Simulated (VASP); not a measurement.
# Ga2O3 in VASP: settings compared

Aim: see how the results for Ga2O3 move with the level of theory and the settings. Levels: PBE, PBEsol. Tasks: single point.

Program: VASP 6.6.1. These are calculated values, not measurements. Logs are shortened: lines on timing, memory, paths and dates and some standing lists are left out, and cuts for length are marked.

**1. The cell of the first run**

The cell holds a slab with vacuum, 30 atoms: a = 3.037 Å, b = 5.798 Å, c = 29.971 Å, α = 90.00°, β = 90.00°, γ = 90.00°.

**2. Single point, PBE**

File INCAR:

```
PREC = Accurate
ENCUT = 520
EDIFF = 1E-6
ISMEAR = 0
SIGMA = 0.02
LREAL = Auto
LASPH = True
NELM = 100
ALGO = Normal
ISIF = 2
LWAVE = False
LCHARG = False
LDIPOL = True
IDIPOL = 3
DIPOL = 0.5 0.5 0.500
GGA = PE
NBANDS = 153
```

File KPOINTS:

```
Automatic mesh
0
Gamma
  8 4 1
```

File POSCAR:

```
Ga2O3
1.0
    3.0371000000      0.0000000000      0.0000000000
    0.0000000000      5.7981000000      0.0000000000
    0.0000000000      0.0000000000     29.9705507545
O Ga
18 12
Direct
    0.5000000000      0.2819711018      0.2319276962
    0.5000000000      0.7142248557      0.2325552968
    0.0000000000      0.0007630276      0.2974518306
    0.0000000000      0.4934854706      0.3046499737
    0.5000000000      0.7782822464      0.3674440606
    0.5000000000      0.2219431213      0.3697419805
    0.0000000000      0.0214534183      0.4309990301
    0.0000000000      0.4694129289      0.4334862023
    0.5000000000      0.7530241962      0.4982350842
    0.5000000000      0.2398672405      0.5017649179
    0.0000000000      0.5234785464      0.5665137903
    0.0000000000      0.9714380804      0.5690009663
    0.5000000000      0.7709483914      0.6302580132
    0.5000000000      0.2146092293      0.6325559407
    0.0000000000      0.4994060151      0.6953500262
    0.0000000000      0.9921284494      0.7025481705
    0.5000000000      0.2786667213      0.7674446983
    0.5000000000      0.7109204553      0.7680723046
    0.0000000000      0.4976532978      0.2412783509
    0.5000000000      0.9989228204      0.2618279955
    0.5000000000      0.5000156990      0.3388360184
    0.0000000000      0.9854266808      0.3628689013
    0.5000000000      0.2586591462      0.4371119583
    0.0000000000      0.7461662843      0.4634579447
    0.0000000000      0.2467251922      0.5365420561
    0.5000000000      0.7342323221      0.5628880439
    0.0000000000      0.0074648038      0.6371311019
    0.5000000000      0.4928758062      0.6611639836
    0.5000000000      0.9939687410      0.7381720098
    0.0000000000      0.4952382793      0.7587216528
```

Potentials or basis: VASP PAW PBE potentials, release 64 (O, Ga_d).

On the command line:

```
cat potpaw_PBE.64/O/POTCAR potpaw_PBE.64/Ga_d/POTCAR > POTCAR
mpirun -np 1 vasp_std > vasp.out
```

OUTCAR:

```text
PREC = Accurate
   ENCUT = 520
   EDIFF = 1E-6
   ISMEAR = 0
   LREAL = Auto
   LASPH = True
   NELM = 100
   ISIF = 2
   GGA = PE

 ion  position               nearest neighbor table
   1  0.500  0.282  0.232-  20 1.87  19 1.99  19 1.99
   2  0.500  0.714  0.233-  20 1.87  19 1.99  19 1.99
   3  0.000  0.001  0.297-  20 1.86  20 1.86  22 1.96
   4  0.000  0.493  0.305-  21 1.83  21 1.83  19 1.90
   5  0.500  0.778  0.367-  21 1.83  22 1.94  22 1.94
   6  0.500  0.222  0.370-  21 1.86  23 2.03  22 2.06  22 2.06
   7  0.000  0.021  0.431-  24 1.87  22 2.05  23 2.06  23 2.06
   8  0.000  0.469  0.433-  24 1.84  23 1.95  23 1.95
   9  0.500  0.753  0.498-  24 1.84  24 1.84  26 1.94
  10  0.500  0.240  0.502-  25 1.84  25 1.84  23 1.94
  11  0.000  0.523  0.567-  25 1.84  26 1.95  26 1.95
  12  0.000  0.971  0.569-  25 1.87  27 2.05  26 2.06  26 2.06
  13  0.500  0.771  0.630-  28 1.86  26 2.03  27 2.06  27 2.06
  14  0.500  0.215  0.633-  28 1.83  27 1.94  27 1.94
  15  0.000  0.499  0.695-  28 1.83  28 1.83  30 1.90
  16  0.000  0.992  0.703-  29 1.86  29 1.86  27 1.96
  17  0.500  0.279  0.767-  29 1.87  30 1.99  30 1.99
  18  0.500  0.711  0.768-  29 1.87  30 1.99  30 1.99
  19  0.000  0.498  0.241-   4 1.90   1 1.99   1 1.99   2 1.99   2 1.99
  20  0.500  0.999  0.262-   3 1.86   3 1.86   2 1.87   1 1.87
  21  0.500  0.500  0.339-   5 1.83   4 1.83   4 1.83   6 1.86
  22  0.000  0.985  0.363-   5 1.94   5 1.94   3 1.96   7 2.05   6 2.06   6 2.06
  23  0.500  0.259  0.437-  10 1.94   8 1.95   8 1.95   6 2.03   7 2.06   7 2.06
  24  0.000  0.746  0.463-   8 1.84   9 1.84   9 1.84   7 1.87
  25  0.000  0.247  0.537-  11 1.84  10 1.84  10 1.84  12 1.87
  26  0.500  0.734  0.563-   9 1.94  11 1.95  11 1.95  13 2.03  12 2.06  12 2.06
  27  0.000  0.007  0.637-  14 1.94  14 1.94  16 1.96  12 2.05  13 2.06  13 2.06
  28  0.500  0.493  0.661-  14 1.83  15 1.83  15 1.83  13 1.86
  29  0.500  0.994  0.738-  16 1.86  16 1.86  17 1.87  18 1.87
  30  0.000  0.495  0.759-  15 1.90  18 1.99  18 1.99  17 1.99  17 1.99

  LATTYP: Found a simple orthorhombic cell.
 ALAT       =     3.0371000000
 B/A-ratio  =     1.9090909091
 C/A-ratio  =     9.8681474942

  Lattice vectors:

 A1 = (   3.0371000000,   0.0000000000,   0.0000000000)
 A2 = (   0.0000000000,   5.7981000000,   0.0000000000)
 A3 = (   0.0000000000,   0.0000000000,  29.9705507545)

Analysis of symmetry for initial positions (statically):
=====================================================================
 Subroutine PRICEL returns:
 Original cell was already a primitive cell.

 Routine SETGRP: Setting up the symmetry group for a
 simple orthorhombic supercell.

 Subroutine GETGRP returns: Found  4 space group operations
 (whereof  2 operations were pure point group operations)
 out of a pool of  8 trial point group operations.

The static configuration has the point symmetry C_1h.
 The point group associated with its full space group is C_2h.

Analysis of symmetry for dynamics (positions and initial velocities):
=====================================================================
 Subroutine PRICEL returns:
 Original cell was already a primitive cell.

 Routine SETGRP: Setting up the symmetry group for a
 simple orthorhombic supercell.

 Subroutine GETGRP returns: Found  4 space group operations
 (whereof  2 operations were pure point group operations)
 out of a pool of  8 trial point group operations.

The dynamic configuration has the point symmetry C_1h.
 The point group associated with its full space group is C_2h.

 Subroutine INISYM returns: Found  4 space group operations
 (whereof  2 operations are pure point group operations),
 and found     1 'primitive' translations

----------------------------------------------------------------------------------------

                                     Primitive cell

  volume of cell :     527.7637

  direct lattice vectors                    reciprocal lattice vectors
     3.037100000  0.000000000  0.000000000     0.329261467  0.000000000  0.000000000
     0.000000000  5.798100000  0.000000000     0.000000000  0.172470292  0.000000000
     0.000000000  0.000000000 29.970550754     0.000000000  0.000000000  0.033366087

  length of vectors
     3.037100000  5.798100000 29.970550754     0.329261467  0.172470292  0.033366087
[... 80 lines left out ...]

  Length of vectors
     0.041157683  0.043117573  0.033366087

  Shift w.r.t. Gamma in fractional coordinates (k-lattice)
     0.000000000  0.000000000  0.000000000

 Subroutine IBZKPT returns following result:
 ===========================================

 Found     15 irreducible k-points:

 Following reciprocal coordinates:
            Coordinates               Weight
  0.000000  0.000000  0.000000      1.000000
  0.125000  0.000000  0.000000      2.000000
  0.250000  0.000000  0.000000      2.000000
  0.375000  0.000000  0.000000      2.000000
  0.500000  0.000000  0.000000      1.000000
  0.000000  0.250000  0.000000      2.000000
  0.125000  0.250000  0.000000      4.000000
  0.250000  0.250000  0.000000      4.000000
  0.375000  0.250000  0.000000      4.000000
  0.500000  0.250000  0.000000      2.000000
  0.000000  0.500000  0.000000      1.000000
  0.125000  0.500000  0.000000      2.000000
  0.250000  0.500000  0.000000      2.000000
  0.375000  0.500000  0.000000      2.000000
  0.500000  0.500000  0.000000      1.000000
   k-points           NKPTS =     15   k-points in BZ     NKDIM =     15   number of bands    NBANDS=    153
   number of dos      NEDOS =    301   number of ions     NIONS =     30
   total plane-waves  NPLWV = 258048
   dimension x,y,z NGX =    24 NGY =   48 NGZ =  224
   dimension x,y,z NGXF=    48 NGYF=   96 NGZF=  448
   ions per type =              18  12
   NGX,Y,Z   is equivalent  to a cutoff of  13.14, 13.76, 12.43 a.u.
   NGXF,Y,Z  is equivalent  to a cutoff of  26.27, 27.53, 24.85 a.u.
 SYSTEM =  unknown system
   PREC   = accura    normal or accurate (medium, high low for compatibility)
   ISTART =      0    job   : 0-new  1-cont  2-samecut
   ICHARG =      2    charge: 1-file 2-atom 10-const
   ISPIN  =      1    spin polarized calculation?
   LNONCOLLINEAR =      F non collinear calculations
   LSORBIT =      F    spin-orbit coupling
   LASPH  =      T    aspherical Exc in radial PAW
   ENCUT  =  520.0 eV  38.22 Ry    6.18 a.u.   5.65 10.78 55.73*2*pi/ulx,y,z
   NELM   =    100;   NELMIN=  2; NELMDL= -5     # of ELM steps
   EDIFF  = 0.1E-05   stopping-criterion for ELM
   LREAL  =      T    real-space projection
   EDIFFG = 0.1E-04   stopping-criterion for IOM
   NSW    =      0    number of steps for IOM
   IBRION =     -1    ionic relax: 0-MD 1-quasi-New 2-CG
   NFREE  =      0    steps in history (QN), initial steepest desc. (CG)
   ISIF   =      2    stress and relaxation
   ISYM   =      2    0-nonsym 1-usesym 2-fastsym
   POTIM  = 0.5000    time-step for ionic-motion
   TEBEG  =    0.0;   TEEND  =   0.0 temperature during run
   PSTRESS=    0.0 pullay stress
   NELECT =     264.0000    total number of electrons
   NUPDOWN=      -1.0000    fix difference up-down
   EMIN   =  10.00;   EMAX   =-10.00  energy-range for DOS
   EFERMI =   0.00;   METHOD = LEGACY
   ISMEAR =     0;   SIGMA  =   0.02  broadening in eV -4-tet -1-fermi 0-gaus
   EFERMI_NEDOS =   21; number of points for ismear=-14 and -15
   IALGO  =     38    algorithm
   IMIX   =      4    mixing-type and parameters
     AMIX     =   0.40;   BMIX     =  1.00
     AMIX_MAG =   1.60;   BMIX_MAG =  1.00
  volume/ion in A,a.u.               =      17.59       118.72
  Fermi-wavevector in a.u.,A,eV,Ry     =   1.299560  2.455812 22.978280  1.688856
  Thomas-Fermi vector in A             =   2.430816
   LORBIT       =      0    0 simple, 1 ext, 2 COOP (PROOUT), +10 PAW based schemes
   GGA     = PE    functional components
   LHFCALC =     F    Hartree Fock is set to
   AEXX    =    0.0000 exact exchange contribution
   IVDW    =     0    specifies the selected vdW correction
   LEPSILON=     F    determine dielectric tensor
   LRPA    =     F    only Hartree local field effects (RPA)
 non-spin polarized calculation
 Gauss-broadening in eV      SIGMA  =   0.02
  energy-cutoff  :      520.00
  volume of cell :      527.76
 maximum number of plane-waves:     14278
 NGX is ok and might be reduce to    24
   NGX = 11   NGY = 21   NGZ =111

 dipolmoment           0.000000      0.000000     -0.000000 electrons x Angstroem

 number of electron     264.0000087 magnetization

 dipolmoment           0.000000      0.000000      0.000004 electrons x Angstroem

 Free energy of the ion-electron system (eV)
  ---------------------------------------------------
  ext. energy  EPLUGINS =         0.00000000
  ---------------------------------------------------
  free energy    TOTEN  =      -177.82468558 eV

  energy without entropy =     -177.82468558  energy(sigma->0) =     -177.82468558

 E-fermi :  -0.4439     XC(G=0):  -7.3708

 val. band max:       -0.5451350699   @ k =   0.1250   0.0000   0.0000
 cond. band min:       1.7608559058   @ k =   0.0000   0.0000   0.0000
 fundamental gap:      2.3059909757
 Fermi energy:        -0.4438785680

 k-point     1 :       0.0000    0.0000    0.0000
  band No.  band energies     occupation
      1     -19.4216      2.00000
      2     -19.3065      2.00000
      3     -18.9567      2.00000
      4     -18.7799      2.00000
      5     -18.5324      2.00000
      6     -18.2566      2.00000
[... 2194 lines left out ...]
    143       7.3965      0.00000
    144       7.3982      0.00000
 [bands above 144 left out]

------------------------ aborting loop because EDIFF is reached ----------------------------------------

 vacuum level on the upper side and lower side of the slab       (xc-potential included)        -0.174        -0.174

  FORCE on cell =-STRESS in cart. coord.  units (eV):
  Direction    XX          YY          ZZ          XY          YZ          ZX
  --------------------------------------------------------------------------------------
  -------------------------------------------------------------------------------------
  Total       10.2634228     11.9953648     12.6769453      0.0000000      0.2091159      0.0000000
  in kB       31.1575489     36.4153532     38.4844853      0.0000000      0.6348310      0.0000000
  external PRESSURE =      35.3524625 kB  Pullay stress =       0.0000000 kB

 VOLUME and BASIS-vectors are now :
 -----------------------------------------------------------------------------
  energy-cutoff  :      520.00
  volume of cell :      527.76
      direct lattice vectors                 reciprocal lattice vectors
     3.037100000  0.000000000  0.000000000     0.329261467  0.000000000  0.000000000
     0.000000000  5.798100000  0.000000000     0.000000000  0.172470292  0.000000000
     0.000000000  0.000000000 29.970550754     0.000000000  0.000000000  0.033366087

 POSITION                                       TOTAL-FORCE (eV/Angst)
 -----------------------------------------------------------------------------------
      1.51855      1.63490      6.95100         0.000000     -0.085085     -0.239848
      1.51855      4.14115      6.96981         0.000000      0.082552     -0.231699
      0.00000      0.00442      8.91480         0.000000      0.010099      0.077205
      0.00000      2.86128      9.13053         0.000000     -0.008007     -0.039418
      1.51855      4.51256     11.01250         0.000000     -0.081291      0.126791
      1.51855      1.28685     11.08137         0.000000      0.027039     -0.048396
[... 22 lines left out ...]
      1.51855      5.76313     22.12342         0.000000      0.002816      0.154873
      0.00000      2.87144     22.73931         0.000000     -0.003392      0.284092
 -----------------------------------------------------------------------------------
    total drift:                                0.000000     -0.000930      0.002140

  FREE ENERGIE OF THE ION-ELECTRON SYSTEM (eV)
  ---------------------------------------------------
  free  energy   TOTEN  =      -177.8246855755 eV

  energy  without entropy=     -177.8246855755  energy(sigma->0) =     -177.82468558

 vacuum level on the upper side and lower side of the slab         6.336         6.336
```

Run time: 30 min. Hardware: 1 thread of AMD EPYC 9R45 (Zen 5), shared host; peak memory 0.98 GiB.

Results:

| Item | Value |
| --- | --- |
| Free energy | -177.8247 eV |
| Largest force | 0.284 eV/Å |
| Band gap on the k mesh | 2.31 eV (least direct gap 2.32 eV) |

Forces in eV/Å, atoms in the order of the input:
```
O    0.000 -0.085 -0.240
O    0.000  0.083 -0.232
O    0.000  0.010  0.077
O    0.000 -0.008 -0.039
O    0.000 -0.081  0.127
O    0.000  0.027 -0.048
O    0.000 -0.029  0.038
O    0.000  0.080 -0.118
O    0.000  0.011  0.054
O    0.000 -0.011 -0.054
O    0.000 -0.080  0.118
O    0.000  0.029 -0.038
O    0.000 -0.027  0.048
O    0.000  0.081 -0.127
O    0.000  0.008  0.039
O    0.000 -0.010 -0.077
O    0.000 -0.083  0.232
O    0.000  0.085  0.240
Ga   0.000  0.003 -0.284
Ga   0.000 -0.003 -0.155
Ga   0.000 -0.003  0.056
Ga   0.000  0.007 -0.027
Ga   0.000 -0.004  0.014
Ga   0.000  0.006 -0.050
Ga   0.000 -0.006  0.050
Ga   0.000  0.004 -0.014
Ga   0.000 -0.007  0.027
Ga   0.000  0.003 -0.056
Ga   0.000  0.003  0.155
Ga   0.000 -0.003  0.284
```

**3. Single point, PBEsol**

File INCAR:

```
SYSTEM = Ga2O3
ALGO = Normal ; DIPOL = 0.5 0.5 0.500
EDIFF = 1E-6 ; ENCUT = 520
GGA = PS ; IDIPOL = 3
ISIF = 2 ; ISMEAR = 0
LASPH = .TRUE. ; LCHARG = .FALSE.
LDIPOL = .TRUE. ; LREAL = Auto
LWAVE = .FALSE. ; NBANDS = 153
NELM = 100 ; PREC = Accurate
SIGMA = 0.02
```

File KPOINTS:

```
k-points
0
G
  8 4 1
  0 0 0
```

POSCAR is that of step 2.

Potentials or basis: VASP PAW PBE potentials, release 64 (O, Ga_d).

On the command line:

```
cat potpaw_PBE.64/O/POTCAR potpaw_PBE.64/Ga_d/POTCAR > POTCAR
mpirun -np 1 vasp_std > vasp.out
```

Run time: 32 min. Hardware: 1 thread of Intel Xeon 6975P-C (Granite Rapids), shared host; peak memory 1 GiB.

It converged, with:

```yaml
Free_energy: -190.4108 eV
Largest_force: 0.023 eV/Å
Band_gap_on_the_k_mesh: 2.24 eV (least direct gap 2.25 eV)
```

Forces in eV/Å, atoms in the order of the input:
```
O    0.000 -0.019 -0.013
O    0.000  0.018 -0.012
O    0.000  0.003  0.000
O    0.000  0.000  0.012
O    0.000 -0.020  0.006
O    0.000  0.017 -0.014
O    0.000 -0.013  0.013
O    0.000  0.019  0.001
O    0.000 -0.002 -0.007
O    0.000  0.002  0.007
O    0.000 -0.019 -0.001
O    0.000  0.013 -0.013
O    0.000 -0.017  0.014
O    0.000  0.020 -0.006
O    0.000  0.000 -0.012
O    0.000 -0.003  0.000
O    0.000 -0.018  0.012
O    0.000  0.019  0.013
Ga   0.000  0.000 -0.018
Ga   0.000 -0.002 -0.013
Ga   0.000  0.006 -0.001
Ga   0.000 -0.014 -0.014
Ga   0.000  0.008  0.012
Ga   0.000 -0.003 -0.002
Ga   0.000  0.003  0.002
Ga   0.000 -0.008 -0.012
Ga   0.000  0.014  0.014
Ga   0.000 -0.006  0.001
Ga   0.000  0.002  0.013
Ga   0.000  0.000  0.018
```

Levels at points of the mesh, in eV from the valence-band top:
```tsv
k point	band 130	band 131	band 132	band 133	band 134	band 135
(0.00, 0.00, 0.00)	-0.10	-0.04	-0.01	2.24	2.55	3.33
(0.50, 0.00, 0.00)	-0.12	-0.12	-0.10	5.15	5.17	5.57
(0.00, 0.50, 0.00)	-0.34	-0.23	-0.10	4.34	4.35	4.66
(0.50, 0.50, 0.00)	-0.66	-0.40	-0.40	6.26	6.26	6.63
```

Caveat: the PAW data sets were made with another functional, which shifts forces and pressure a little.
